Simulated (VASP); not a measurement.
AlInAs2:

```
CELL_PARAMETERS angstrom
4.17452 0.00000 0.00000
0.00000 4.16079 0.00000
0.00000 0.00000 5.88934
ATOMIC_POSITIONS crystal
Al 0.00000 0.00000 0.99978
As 0.00000 0.50000 0.22877
As 0.50000 0.00000 0.77174
In 0.50000 0.50000 0.49971
```

This cell differs from its parent crystal: uniaxial x strain +0.3%.

Base run:

```yaml
Program: VASP 6.6.1
Functional: r2SCAN
Potentials_or_basis: VASP PAW PBE potentials, release 64 (Al, As, In_d)
Cutoff: 520 eV
k_mesh: 6 × 6 × 4
Occupations: gaussian, width 0.01 eV
Spin: no spin polarisation
```

Its results: band gap on the k mesh 1.16 eV; pressure -0.3 GPa; largest force 0.011 eV/Å.

Task: The run is repeated on the same cell with these changes: functional from r2SCAN to HSE06; k mesh from 6 × 6 × 4 to 4 × 4 × 4. What comes out?

Result: Band gap on the k mesh 1.44 eV; pressure -0.3 GPa; largest force 0.015 eV/Å.

Several settings changed at once.

Caveats: the PAW data sets were made with another functional, which shifts forces and pressure a little; spin-orbit coupling is left out, which moves the levels of the heavy elements.

A k mesh can miss the band edges.

Wall-clock times with 4 atoms in the input: r2SCAN single point, 2 min; HSE06 single point, 31 min. They ran on one MPI rank of Intel Xeon 6975P-C (Granite Rapids). Launch command: `mpirun -np 1 vasp_std > vasp.out`. This isn't a like-for-like benchmark. The hosts were shared with other jobs.
